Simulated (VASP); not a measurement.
# TiRe: single point with LDA

TiRe:

```
CELL_PARAMETERS angstrom
3.11800 0.00000 0.00000
0.00000 3.11800 0.00000
0.00000 0.00000 3.11800
ATOMIC_POSITIONS crystal
Ti 0.50214 0.50135 0.50081
Re 0.99945 0.99965 0.99979
```

```json
{"Program": "VASP 6.6.1", "Task": "single point", "Functional": "LDA", "Potentials or basis": "VASP PAW LDA potentials, release 64 (Ti_sv, Re)", "Cutoff": "600 eV", "k mesh": "4 × 4 × 4", "Occupations": "fermi-dirac, width 0.05 eV", "Spin": "no spin polarisation", "Dipole correction": "no", "Further INCAR settings": "ALGO = Normal; EDIFF = 1e-06; NBANDS = 16"}
```

```
Pressure               : -13.5 GPa
Largest force          : 0.110 eV/Å
Band gap on the k mesh : zero (an odd number of electrons rules out a gap without spin polarisation)
```

Forces on the atoms (eV/Å):
```
Ti  -0.089 -0.056 -0.034
Re   0.089  0.056  0.034
```

Levels at points of the mesh, in eV from the Fermi level:
```
           k point  band 7  band 8  band 9  band 10  band 11  band 12  band 13  band 14
(0.00, 0.00, 0.00)   -4.32   -0.20   -0.20    -0.20     2.70     2.71     4.59     4.59
(0.50, 0.00, 0.00)   -2.54   -0.40   -0.40    -0.23     1.29     1.31     1.34     2.54
(0.00, 0.50, 0.00)   -2.54   -0.41   -0.40    -0.23     1.27     1.31     1.35     2.54
(0.00, 0.00, 0.50)   -2.54   -0.41   -0.40    -0.22     1.27     1.31     1.36     2.54
(0.50, 0.50, 0.00)   -2.13   -2.13    1.57     1.57     2.27     2.72     2.90     3.49
(0.00, 0.50, 0.50)   -2.13   -2.13    1.57     1.57     2.26     2.72     2.90     3.49
(0.50, 0.00, 0.50)   -2.13   -2.13    1.57     1.57     2.26     2.72     2.90     3.49
(0.50, 0.50, 0.50)   -2.64   -0.79   -0.79    -0.79     2.85     2.85     3.57     3.57
```

It took 19 s on 1 thread of Intel Xeon 8481C, with other jobs on the host, peak memory 0.16 GiB.

Caveat: the k points lie up to 0.50 Å⁻¹ apart, too coarse for converged energies and pressures of a metal; spin-orbit coupling is left out, which moves the levels of the heavy elements.
